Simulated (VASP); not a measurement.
Set up this calculation in VASP 6.6.1, as the native input.

| Property | Result |
| --- | --- |
| Task | single point |
| Functional | PBEsol |
| Potentials or basis | VASP PAW PBE potentials, release 64 (K_sv, F) |
| Cutoff | 520 eV |
| k mesh | 8 × 8 × 8 |
| Occupations | gaussian, width 0.02 eV |
| Spin | no spin polarisation |
| Dipole correction | no |
| Further INCAR settings | ALGO = Normal; EDIFF = 1e-06; NBANDS = 15 |

The structure of KF lies in POSCAR:

```
KF
1.0
    0.0000000000      2.6534191728      2.6534191728
    2.6534191728      0.0000000000      2.6534191728
    2.6534191728      2.6534191728      0.0000000000
K F
1 1
Direct
    0.0000000000      0.0000000000      0.0000000000
    0.5000000000      0.5000000000      0.5000000000
```

The input as run:

INCAR

```
PREC     = Accurate       # precision mode
ENCUT    = 520            # plane-wave cutoff, eV
EDIFF    = 1E-6           # SCF threshold, eV
ISMEAR   = 0              # smearing method
SIGMA    = 0.02           # smearing width, eV
LREAL    = False          # projectors in reciprocal space
LASPH    = True           # aspherical terms in the spheres
NELM     = 60             # most SCF steps
ALGO     = Normal         # electronic algorithm
ISIF     = 2              # what is computed and relaxed
LWAVE    = False          # write WAVECAR
LCHARG   = False          # write CHGCAR
GGA      = PS             # functional
NBANDS   = 15             # bands
```

KPOINTS

```
Automatic mesh
0
Gamma
  8 8 8
```

Potentials or basis: VASP PAW PBE potentials, release 64 (K_sv, F).

Launch:

```sh
$ cat potpaw_PBE.64/K_sv/POTCAR potpaw_PBE.64/F/POTCAR > POTCAR
$ mpirun -np 1 vasp_std > vasp.out
```

It gave:

```
Pressure               : 0.1 GPa
Band gap on the k mesh : 6.13 eV
```

Caveat: the PAW data sets were made with another functional, which shifts forces and pressure a little.

It took 30 s on 1 thread of Intel(R) Xeon(R) Platinum 8259CL CPU @ 2.50GHz (Skylake/Cascade Lake) (shared host), peak memory 0.16 GiB.
